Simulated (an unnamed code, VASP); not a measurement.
## One calculation of WS2, two programs

Contents of POSCAR:

```
WS2
1.0
    3.1699447091      0.0000000000      0.0000000000
   -1.5849723546      2.7452526467      0.0000000000
    0.0000000000      0.0000000000     12.4911158352
W S
2 4
Direct
    0.3333333333      0.6666666667      0.2500000000
    0.6666666667      0.3333333333      0.7500000000
    0.3333333333      0.6666666667      0.6248924628
    0.6666666667      0.3333333333      0.1248924628
    0.3333333333      0.6666666667      0.8751075372
    0.6666666667      0.3333333333      0.3751075372
```

Contents of INCAR.step1:

```
SYSTEM = WS2
  PREC = Accurate
  ENCUT = 520
  EDIFF = 1E-5
  ISMEAR = 0
  SIGMA = 0.01
  LREAL = .FALSE.
  LASPH = .TRUE.
  NELM = 100
  ALGO = Normal
  ISIF = 2
  LWAVE = .TRUE.
  NBANDS = 35
  GGA = PE
  KPAR = 4
```

The input INCAR.step2:

```
SYSTEM = WS2
  PREC = Accurate
  ENCUT = 520
  EDIFF = 1E-7
  ISMEAR = 0
  SIGMA = 0.01
  LREAL = .FALSE.
  LASPH = .TRUE.
  NELM = 100
  ALGO = Normal
  ISIF = 2
  LWAVE = .FALSE.
  LCHARG = .TRUE.
  GGA = PE
  LHFCALC = .TRUE.
  AEXX = 0.25
  PRECFOCK = Fast
  LVHAR = .TRUE.
  NBANDS = 35
  ISTART = 1
  KPAR = 4
```

Contents of KPOINTS:

```
regular mesh
0
G
  6 6 2
  0 0 0
```

Input for the unnamed code:

```yaml
crystal:
  lattice:
    - [3.1699447091, 0.0, 0.0]
    - [-1.5849723546, 2.7452526467, 0.0]
    - [0.0, 0.0, 12.4911158352]
  atoms:
    - { symbol: W, position: [0.3333333333, 0.6666666667, 0.25] }
    - { symbol: W, position: [0.6666666667, 0.3333333333, 0.75] }
    - { symbol: S, position: [0.3333333333, 0.6666666667, 0.6248924628] }
    - { symbol: S, position: [0.6666666667, 0.3333333333, 0.1248924628] }
    - { symbol: S, position: [0.3333333333, 0.6666666667, 0.8751075372] }
    - { symbol: S, position: [0.6666666667, 0.3333333333, 0.3751075372] }
kpoints:
  mp_grid: { grid: [6, 6, 2] }
  band_path:
    path:
      - [0.0, 0.0, 0.0]
      - [0.5, 0.0, 0.0]
      - [0.3333333333, 0.3333333333, 0.0]
      - [0.0, 0.0, 0.5]
      - [0.5, 0.0, 0.5]
      - [0.3333333333, 0.3333333333, 0.5]
      - [0.1666666667, 0.1666666667, 0.0]
    npoints: 1
hamiltonian:
  xc: pbe0
scf:
  occupations: { method: fixed }
  n_extra_bands: 5
output:
  forces: true
  stress: true
  eigenvalues: true
```

Alike in both runs: task single point; functional PBE0; k mesh 6 × 6 × 2; no spin polarisation.

|  | VASP | unnamed code |
| --- | --- | --- |
| version | VASP 6.6.1 | unnamed code |
| potentials or method | VASP PAW PBE potentials, release 64 (W_sv, S) | plane waves, PAW |
| plane-wave cutoff (eV) | 520 | 420 |
| occupations | gaussian, width 0.01 eV | fixed |
| valence electrons in the cell | 52 | 52 |

```tsv
	VASP	unnamed code	unnamed code less VASP
gap on the k mesh at the Fermi level (eV)	2.28	2.24	-0.040
pressure (GPa)	-1.7	-1.2	+0.55
traceless stress, the component that is largest in VASP (GPa)	0.80	0.91	+0.110
rms of the force components (eV/Å)	0.153	0.128	-0.0249
```

Atom by atom the forces differ by 0.025 eV/Å (rms over components). The unnamed code's warnings: stress exchange threshold loose, stress scf threshold loose.

Neither program's run includes spin-orbit coupling.

How long it took:

- unnamed code: 63 s of wall time on 4 threads of an Arm Neoverse V1, started by `dft run input.yaml --threads 4 --pin off --max-ram 9216MiB --backend cpu --events-out ev --progress --plain --runs-dir out`.

Each time is that of a single run on a host shared with other jobs, which can slow it. A run may also have computed things that aren't shown. The unnamed code was a development build.
